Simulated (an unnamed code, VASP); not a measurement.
Al3SbP2 in VASP and in the unnamed code

```xyz
6
Lattice="-2.0176 2.0176 8.5564 2.0176 -2.0176 8.5564 2.0176 2.0176 -8.5564" Properties=species:S:1:pos:R:3 pbc="T T T"
P     0.0000    0.0000    2.9661
P     0.0000    0.0000   14.1467
Al    0.0000    2.0176    4.2782
Al    2.0176    0.0000    6.9092
Al    2.0176    0.0000    1.6471
Sb    0.0000    0.0000    8.5564
```

Alike in both runs: task single point; functional r2SCAN; k mesh 10 × 10 × 10; no spin polarisation.

|  | VASP | unnamed code |
| --- | --- | --- |
| version | VASP 6.6.1 | unnamed code |
| potentials or method | VASP PAW PBE potentials, release 64 (P, Al, Sb) | plane waves, PAW |
| plane-wave cutoff (eV) | 520 | 500 |
| occupations | gaussian, width 0.01 eV | fixed |
| valence electrons in the cell | 24 | 34 |

|  | VASP | unnamed code | unnamed code less VASP |
| --- | --- | --- | --- |
| gap on the k mesh at the Fermi level (eV) | 1.32 | 1.33 | +0.010 |
| pressure (GPa) | -0.1 | 0.0 | +0.07 |
| rms of the force components (eV/Å) | 0.018 | 0.000 | -0.0181 |

VASP's potentials were made for PBE, not for r2SCAN. VASP's potentials hold 24 valence electrons a cell and the unnamed code's 34, so a difference there can come from the potentials and not from the codes.

Neither program's run includes spin-orbit coupling.

Cost of the runs:

- unnamed code: 55 s of wall time on 2 threads of an Intel Xeon Platinum 8259CL (Skylake/Cascade Lake), started by `dft run input.yaml --threads 2 --pin off --max-ram 3686MiB --backend cpu --events-out ev --progress --plain --runs-dir out`.

Each time is that of a single run on a host shared with other jobs, which can slow it. A time includes anything else that the run computed. The unnamed code was a development build. These times show the scale of the cost.
